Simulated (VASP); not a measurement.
TaGaGe: single point with PBE

Crystal: TaGaGe.

```
Ta Ga Ge
1.0
     3.27035    0.00000    0.00000
     0.00000    3.27035    0.00000
     0.00000    0.00000    8.24600
Ta Ga Ge
2 2 2
Direct
  0.75000 0.75000 0.73063
  0.25000 0.25000 0.26937
  0.25000 0.25000 0.91460
  0.75000 0.75000 0.08540
  0.75000 0.75000 0.41520
  0.25000 0.25000 0.58480
```

```json
{
 "Program": "VASP 6.6.1",
 "Task": "single point",
 "Functional": "PBE",
 "Potentials or basis": "VASP PAW PBE potentials, release 64 (Ta_pv, Ga_d, Ge_d)",
 "Cutoff": "500 eV",
 "k mesh": "6 × 6 × 3",
 "Occupations": "fermi-dirac, width 0.1 eV",
 "Spin": "no spin polarisation"
}
```

| Item | Value |
| --- | --- |
| Pressure | 26.1 GPa |
| Largest force | 1.563 eV/Å |
| Band gap on the k mesh | zero (bands 38 and 39 overlap by 1.76 eV) |

Forces in eV/Å, atoms in the order of the input:
```
Ta   0.000  0.000  1.563
Ta   0.000  0.000 -1.563
Ga   0.000  0.000  0.402
Ga   0.000  0.000 -0.402
Ge   0.000  0.000 -0.241
Ge   0.000  0.000  0.241
```

Stress tensor (GPa, compression positive):
```
22.59  0.00  0.00
 0.00 22.59  0.00
 0.00  0.00 33.16
```

Levels at points of the mesh, in eV from the Fermi level:
```csv
k point,band 36,band 37,band 38,band 39,band 40,band 41
"(0.00, 0.00, 0.00)",0.00,1.38,1.38,1.67,1.67,2.83
"(0.50, 0.00, 0.00)",-0.96,-0.80,-0.80,1.68,1.68,3.84
"(0.50, 0.50, 0.00)",-2.55,-1.47,-1.47,0.37,0.37,4.65
```

It used 68 s of CPU time on 1 thread of Intel Xeon 8481C, on a shared host.

Caveat: the stress differs along the axes, from 23 to 33 GPa; spin-orbit coupling is left out, which moves the levels of the heavy elements; forces of over 1 eV/Å act on the atoms, so gaps and moduli don't describe the material at rest.
